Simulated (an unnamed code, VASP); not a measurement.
**CoO in VASP and in the unnamed code**

File INCAR:

```
SYSTEM = CoO
ALGO = Normal
EDIFF = 1E-6
ENCUT = 1340
GGA = PE
GGA_COMPAT = .FALSE.
ISIF = 2
ISMEAR = -1
ISPIN = 2
LASPH = .TRUE.
LCHARG = .FALSE.
LMAXMIX = 4
LORBIT = 11
LREAL = .FALSE.
LWAVE = .FALSE.
MAGMOM = 2 0
NBANDS = 22
NELM = 200
PREC = Accurate
SIGMA = 0.05
```

KPOINTS

```
k-points
0
G
  11 11 10
  0 0 0
```

POSCAR

```
CoO
1.0
    2.8371288589      0.0000000000      0.0000000000
   -1.4185644245      2.4570256617      0.0000000000
    0.0000000000      0.0000000000      2.7688971976
Co O
1 1
Direct
    0.0000000000      0.0000000000      0.0000000000
    0.6666666667      0.3333333333      0.5000000000
```

File input.yaml:

```yaml
crystal:
  lattice:
    - [2.8371288589, 0.0, 0.0]
    - [-1.4185644245, 2.4570256617, 0.0]
    - [0.0, 0.0, 2.7688971976]
  atoms:
    - { symbol: Co, position: [0.0, 0.0, 0.0], spin: 2.0 }
    - { symbol: O, position: [0.6666666667, 0.3333333333, 0.5] }
hamiltonian:
  xc: pbe
  pseudopotentials: { kind: paw }
magnetization:
  spin_polarized: true
kpoints:
  mp_grid: { grid: [11, 11, 10] }
scf:
  occupations: { method: fermi_dirac, width: 0.05 }
output:
  forces: true
  stress: true
  eigenvalues: true
  write_density: true
  write_potential: true
  elf: true
  volumetric_format: npy
```

Alike in both runs: task single point; functional PBE; k mesh 11 × 11 × 10; occupations fermi-dirac, width 0.05 eV; collinear spin.

```csv
,VASP,unnamed code
version,VASP 6.6.1,unnamed code
potentials or method,"VASP PAW PBE potentials, release 64 (Co_sv, O_h)",unnamed-code PAW
plane-wave cutoff (eV),1340,420
valence electrons in the cell,23,23
```

The unnamed code gave:

* gap on the k mesh at the Fermi level (eV): none
* pressure (GPa): -4.6
* traceless stress, the component that is largest in VASP (GPa): -2.34
* net moment per atom (μB): 1.50
* size of the moment on the site where the two differ most (μB): 0.42

**Question.** Estimate VASP's values.

**Answer.** gap on the k mesh at the Fermi level (eV): none; pressure (GPa): -5.3; traceless stress, the component that is largest in VASP (GPa): -2.40; net moment per atom (μB): 1.50; size of the moment on the site where the two differ most (μB): 0.30.

Site moments also hang on the region over which each program counts them. A gap of «none» marks a metal or a gap that the smearing closes. The functional is the same, so the differences come from potentials, cutoffs and numerics.

Time and hardware:

- unnamed code: 12 s of wall time on 2 threads of an Arm Neoverse N1, started by `dft run input.yaml --threads 2 --pin off --max-ram 5120MiB --backend cpu --events-out ev --progress --plain --runs-dir out`.

Each time is that of a single run on a host shared with other jobs, which can slow it. A time includes anything else that the run computed. The unnamed code was a development build.
